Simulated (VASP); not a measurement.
# GaAs (F-43m) in VASP: single point with r2SCAN

Aim: the single point of GaAs with r2SCAN.

All numbers are computed with VASP 6.6.1; they aren't measurements. Logs are shortened: lines on timing, memory, paths and dates and some standing lists are left out, and cuts for length are marked.

### Step 1. The cell of the first run

Symmetry: F-43m, No. 216, cubic system. The conventional cell has a = 5.603 Å, b = 5.603 Å, c = 5.603 Å, α = 90.00°, β = 90.00°, γ = 90.00°. Ga (site symmetry -43m) has 4 As at 2.43 Å within 3.2 Å. As (site symmetry -43m) has 4 Ga at 2.43 Å within 3.2 Å.

### Step 2. Single point, r2SCAN

Contents of POSCAR:

```
GaAs
1.0
    0.0000000000      5.6033815920     -5.6033815920
    5.6033815920      5.6033815920      0.0000000000
    5.6033815920      0.0000000000     -5.6033815920
Ga As
8 8
Direct
    0.5000000000      0.0000000000      0.5000000000
    0.5000000000      0.5000000000      0.5000000000
    0.0000000000      0.0000000000      0.5000000000
    0.0000000000      0.5000000000      0.5000000000
    0.5000000000      0.0000000000      0.0000000000
    0.5000000000      0.5000000000      0.0000000000
    0.0000000000      0.0000000000      0.0000000000
    0.0000000000      0.5000000000      0.0000000000
    0.1250000000      0.1250000000      0.1250000000
    0.1250000000      0.6250000000      0.1250000000
    0.6250000000      0.1250000000      0.1250000000
    0.6250000000      0.6250000000      0.1250000000
    0.1250000000      0.1250000000      0.6250000000
    0.1250000000      0.6250000000      0.6250000000
    0.6250000000      0.1250000000      0.6250000000
    0.6250000000      0.6250000000      0.6250000000
```

Contents of INCAR.step1:

```
SYSTEM = GaAs
  PREC = Accurate
  ENCUT = 520
  ISMEAR = 0
  SIGMA = 0.02
  LREAL = Auto
  LASPH = .TRUE.
  NELM = 60
  NBANDS = 86
  GGA = PE
  ALGO = Normal
  EDIFF = 1E-4
  LWAVE = .TRUE.
  LCHARG = .FALSE.
```

Contents of INCAR.step2:

```
SYSTEM = GaAs
  PREC = Accurate
  ENCUT = 520
  EDIFF = 1E-7
  ISMEAR = 0
  SIGMA = 0.02
  LREAL = Auto
  LASPH = .TRUE.
  NELM = 60
  ALGO = Normal
  ISIF = 2
  LWAVE = .FALSE.
  LCHARG = .TRUE.
  METAGGA = R2SCAN
  LMIXTAU = .TRUE.
  LELF = .TRUE.
  LVHAR = .TRUE.
  NBANDS = 86
  ISTART = 1
```

Contents of KPOINTS:

```
regular mesh
0
G
  3 3 3
  0 0 0
```

Potentials or basis: VASP PAW PBE potentials, release 64 (Ga_d, As).

Run with:

```console
> cat potpaw_PBE.64/Ga_d/POTCAR potpaw_PBE.64/As/POTCAR > POTCAR
> cp INCAR.step1 INCAR
> mpirun -np 1 vasp_std > vasp.out
> cp INCAR.step2 INCAR
> mpirun -np 1 vasp_std > vasp.out
```

OUTCAR:

```text
SYSTEM = GaAs
   PREC = Accurate
   ENCUT = 520
   EDIFF = 1E-7
   ISMEAR = 0
   LREAL = Auto
   LASPH = .TRUE.
   NELM = 60
   ISIF = 2
   METAGGA = R2SCAN
   ISTART = 1

 ion  position               nearest neighbor table
   1  0.500  0.000  0.500-  15 2.43  13 2.43  11 2.43  16 2.43
   2  0.500  0.500  0.500-  16 2.43  14 2.43  15 2.43  12 2.43
   3  0.000  0.000  0.500-  13 2.43   9 2.43  14 2.43  15 2.43
   4  0.000  0.500  0.500-  14 2.43  13 2.43  10 2.43  16 2.43
   5  0.500  0.000  0.000-  11 2.43   9 2.43  12 2.43  15 2.43
   6  0.500  0.500  0.000-  12 2.43  11 2.43  10 2.43  16 2.43
[... 8 lines left out ...]
  15  0.625  0.125  0.625-   1 2.43   2 2.43   3 2.43   5 2.43
  16  0.625  0.625  0.625-   2 2.43   1 2.43   4 2.43   6 2.43

  LATTYP: Found a face centered cubic cell.
 ALAT       =    11.2067631840

  Lattice vectors:

 A1 = (   0.0000000000,   5.6033815920,  -5.6033815920)
 A2 = (   5.6033815920,   5.6033815920,   0.0000000000)
 A3 = (   5.6033815920,   0.0000000000,  -5.6033815920)

Analysis of symmetry for initial positions (statically):
=====================================================================
 Subroutine PRICEL returns following result:

  LATTYP: Found a face centered cubic cell.
 ALAT       =     5.6033815920

  Lattice vectors:

 A1 = (   0.0000000000,   2.8016907960,  -2.8016907960)
 A2 = (   2.8016907960,   2.8016907960,   0.0000000000)
 A3 = (   2.8016907960,   0.0000000000,  -2.8016907960)

   8 primitive cells build up your supercell.

 Routine SETGRP: Setting up the symmetry group for a
 face centered cubic supercell.

 Subroutine GETGRP returns: Found 24 space group operations
 (whereof 24 operations were pure point group operations)
 out of a pool of 48 trial point group operations.

The static configuration has the point symmetry T_d .

Analysis of symmetry for dynamics (positions and initial velocities):
=====================================================================
 Subroutine PRICEL returns following result:

  LATTYP: Found a face centered cubic cell.
 ALAT       =     5.6033815920

  Lattice vectors:

 A1 = (   0.0000000000,   2.8016907960,  -2.8016907960)
 A2 = (   2.8016907960,   2.8016907960,   0.0000000000)
 A3 = (   2.8016907960,   0.0000000000,  -2.8016907960)

   8 primitive cells build up your supercell.

 Routine SETGRP: Setting up the symmetry group for a
 face centered cubic supercell.

 Subroutine GETGRP returns: Found 24 space group operations
 (whereof 24 operations were pure point group operations)
 out of a pool of 48 trial point group operations.

The dynamic configuration has the point symmetry T_d .

 Subroutine INISYM returns: Found 24 space group operations
 (whereof 24 operations are pure point group operations),
 and found     8 'primitive' translations

----------------------------------------------------------------------------------------

                                     Primitive cell

  volume of cell :      43.9836

  direct lattice vectors                    reciprocal lattice vectors
     0.000000000  2.801690796 -2.801690796    -0.178463662  0.178463662 -0.178463662
     2.801690796  2.801690796  0.000000000     0.178463662  0.178463662  0.178463662
     2.801690796  0.000000000 -2.801690796     0.178463662 -0.178463662 -0.178463662

  length of vectors
     3.962189121  3.962189121  3.962189121     0.309108130  0.309108130  0.309108130

  position of ions in fractional coordinates (direct lattice)
     0.000000000  0.000000000  0.000000000
     0.250000000  0.250000000  0.250000000

  ion indices of the primitive-cell ions
   primitive index   ion index
                 1           1
                 2          15

----------------------------------------------------------------------------------------

 KPOINTS: regular mesh

Automatic generation of k-mesh.
 Grid dimensions read from file:
 generate k-points for:    3    3    3

 Generating k-lattice:

  Cartesian coordinates                     Fractional coordinates (reciprocal lattice)
    -0.029743944  0.029743944 -0.029743944     0.333333333  0.000000000  0.000000000
     0.029743944  0.029743944  0.029743944     0.000000000  0.333333333  0.000000000
     0.029743944 -0.029743944 -0.029743944     0.000000000  0.000000000  0.333333333

  Length of vectors
     0.051518022  0.051518022  0.051518022

  Shift w.r.t. Gamma in fractional coordinates (k-lattice)
     0.000000000  0.000000000  0.000000000

 Subroutine IBZKPT returns following result:
 ===========================================

 Found      4 irreducible k-points:

 Following reciprocal coordinates:
            Coordinates               Weight
  0.000000  0.000000  0.000000      1.000000
  0.333333  0.000000  0.000000      8.000000
  0.333333  0.333333  0.000000      6.000000
 -0.333333  0.333333  0.000000     12.000000
   k-points           NKPTS =      4   k-points in BZ     NKDIM =      4   number of bands    NBANDS=     86
   number of dos      NEDOS =    301   number of ions     NIONS =     16
   total plane-waves  NPLWV = 216000
   dimension x,y,z NGX =    60 NGY =   60 NGZ =   60
   dimension x,y,z NGXF=   120 NGYF=  120 NGZF=  120
   ions per type =               8   8
   NGX,Y,Z   is equivalent  to a cutoff of  12.59, 12.59, 12.59 a.u.
   NGXF,Y,Z  is equivalent  to a cutoff of  25.17, 25.17, 25.17 a.u.
 SYSTEM =  GaAs
   PREC   = accura    normal or accurate (medium, high low for compatibility)
   ISTART =      1    job   : 0-new  1-cont  2-samecut
   ICHARG =      0    charge: 1-file 2-atom 10-const
   ISPIN  =      1    spin polarized calculation?
   LNONCOLLINEAR =      F non collinear calculations
   LSORBIT =      F    spin-orbit coupling
   LASPH  =      T    aspherical Exc in radial PAW
   ENCUT  =  520.0 eV  38.22 Ry    6.18 a.u.  14.73 14.73 14.73*2*pi/ulx,y,z
   NELM   =     60;   NELMIN=  2; NELMDL=  0     # of ELM steps
   EDIFF  = 0.1E-06   stopping-criterion for ELM
   LREAL  =      T    real-space projection
   EDIFFG = 0.1E-05   stopping-criterion for IOM
   NSW    =      0    number of steps for IOM
   IBRION =     -1    ionic relax: 0-MD 1-quasi-New 2-CG
   NFREE  =      0    steps in history (QN), initial steepest desc. (CG)
   ISIF   =      2    stress and relaxation
   ISYM   =      2    0-nonsym 1-usesym 2-fastsym
   POTIM  = 0.5000    time-step for ionic-motion
   TEBEG  =    0.0;   TEEND  =   0.0 temperature during run
   PSTRESS=    0.0 pullay stress
   NELECT =     144.0000    total number of electrons
   NUPDOWN=      -1.0000    fix difference up-down
   EMIN   =  10.00;   EMAX   =-10.00  energy-range for DOS
   EFERMI =   0.00;   METHOD = LEGACY
   ISMEAR =     0;   SIGMA  =   0.02  broadening in eV -4-tet -1-fermi 0-gaus
   EFERMI_NEDOS =   21; number of points for ismear=-14 and -15
   IALGO  =     38    algorithm
   IMIX   =      4    mixing-type and parameters
     AMIX     =   0.40;   BMIX     =  1.00
     AMIX_MAG =   1.60;   BMIX_MAG =  1.00
  volume/ion in A,a.u.               =      21.99       148.41
  Fermi-wavevector in a.u.,A,eV,Ry     =   1.215445  2.296859 20.099990  1.477308
  Thomas-Fermi vector in A             =   2.350832
   LORBIT       =      0    0 simple, 1 ext, 2 COOP (PROOUT), +10 PAW based schemes
   METAGGA = R2SCAN    functional components
   LHFCALC =     F    Hartree Fock is set to
   AEXX    =    0.0000 exact exchange contribution
   IVDW    =     0    specifies the selected vdW correction
   LEPSILON=     F    determine dielectric tensor
   LRPA    =     F    only Hartree local field effects (RPA)
 non-spin polarized calculation
 Gauss-broadening in eV      SIGMA  =   0.02
  energy-cutoff  :      520.00
  volume of cell :      351.87
 maximum number of plane-waves:      9491
   NGX = 29   NGY = 29   NGZ = 29

 number of electron     144.0000102 magnetization

 Free energy of the ion-electron system (eV)
  ---------------------------------------------------
  ext. energy  EPLUGINS =         0.00000000
  ---------------------------------------------------
  free energy    TOTEN  =      -216.19444278 eV

  energy without entropy =     -216.19444278  energy(sigma->0) =     -216.19444278

 E-fermi :   4.0940     XC(G=0): -10.3822

 val. band max:        3.9430671909   @ k =   0.0000   0.0000   0.0000
 cond. band min:       5.1564388971   @ k =   0.0000   0.0000   0.0000
 fundamental gap:      1.2133717062
 Fermi energy:         4.0939649536

 k-point     1 :       0.0000    0.0000    0.0000
  band No.  band energies     occupation
      1     -11.4833      2.00000
      2     -11.4833      2.00000
      3     -11.4833      2.00000
      4     -11.4483      2.00000
      5     -11.4483      2.00000
      6     -11.4483      2.00000
[... 76 lines left out ...]
     83       5.8757      0.00000
     84       7.9852      0.00000

 k-point     2 :       0.3333    0.0000    0.0000
  band No.  band energies     occupation
      1     -11.4716      2.00000
      2     -11.4716      2.00000
      3     -11.4716      2.00000
      4     -11.4533      2.00000
      5     -11.4533      2.00000
      6     -11.4533      2.00000
[... 76 lines left out ...]
     83       7.6419      0.00000
     84       8.5723      0.00000

 k-point     3 :       0.3333    0.3333    0.0000
  band No.  band energies     occupation
      1     -11.4733      2.00000
      2     -11.4733      2.00000
      3     -11.4576      2.00000
      4     -11.4456      2.00000
      5     -11.4456      2.00000
      6     -11.4456      2.00000
[... 76 lines left out ...]
     83       7.7879      0.00000
     84       7.7879      0.00000

 k-point     4 :      -0.3333    0.3333    0.0000
  band No.  band energies     occupation
      1     -11.4639      2.00000
      2     -11.4636      2.00000
      3     -11.4636      2.00000
      4     -11.4547      2.00000
      5     -11.4547      2.00000
      6     -11.4307      2.00000
[... 76 lines left out ...]
     83       8.2913      0.00000
     84       8.2913      0.00000
 [bands above 84 left out]

------------------------ aborting loop because EDIFF is reached ----------------------------------------

  FORCE on cell =-STRESS in cart. coord.  units (eV):
  Direction    XX          YY          ZZ          XY          YZ          ZX
  --------------------------------------------------------------------------------------
  -------------------------------------------------------------------------------------
  Total        5.9990317      5.9990317      5.9990317      0.0000000      0.0000000      0.0000000
  in kB       27.3156254     27.3156254     27.3156254      0.0000000      0.0000000      0.0000000
  external PRESSURE =      27.3156254 kB  Pullay stress =       0.0000000 kB

 VOLUME and BASIS-vectors are now :
 -----------------------------------------------------------------------------
  energy-cutoff  :      520.00
  volume of cell :      351.87
      direct lattice vectors                 reciprocal lattice vectors
     0.000000000  5.603381592 -5.603381592    -0.089231831  0.089231831 -0.089231831
     5.603381592  5.603381592  0.000000000     0.089231831  0.089231831  0.089231831
     5.603381592  0.000000000 -5.603381592     0.089231831 -0.089231831 -0.089231831

 POSITION                                       TOTAL-FORCE (eV/Angst)
 -----------------------------------------------------------------------------------
      2.80169      2.80169     -5.60338         0.000000      0.000000     -0.000000
      5.60338      5.60338     -5.60338         0.000000      0.000000     -0.000000
      2.80169      0.00000     -2.80169         0.000000      0.000000     -0.000000
      5.60338      2.80169     -2.80169         0.000000      0.000000     -0.000000
      0.00000      2.80169     -2.80169         0.000000      0.000000     -0.000000
      2.80169      5.60338     -2.80169         0.000000      0.000000     -0.000000
[... 8 lines left out ...]
      4.20254      4.20254     -7.00423        -0.000000     -0.000000      0.000000
      7.00423      7.00423     -7.00423        -0.000000     -0.000000      0.000000
 -----------------------------------------------------------------------------------
    total drift:                                0.000015      0.000016     -0.000015

  FREE ENERGIE OF THE ION-ELECTRON SYSTEM (eV)
  ---------------------------------------------------
  free  energy   TOTEN  =      -216.1944427755 eV

  energy  without entropy=     -216.1944427755  energy(sigma->0) =     -216.19444278
```

Run time: 32 min. Hardware: 1 thread of AMD EPYC 7R13, shared host; peak memory 0.55 GiB.

Results:

| Property | Result |
| --- | --- |
| Free energy | -216.1944 eV |
| Pressure | 2.7 GPa |
| Band gap on the k mesh | 1.21 eV |

Caveat: the PAW data sets were made with another functional, which shifts forces and pressure a little. A k mesh can miss the band edges.
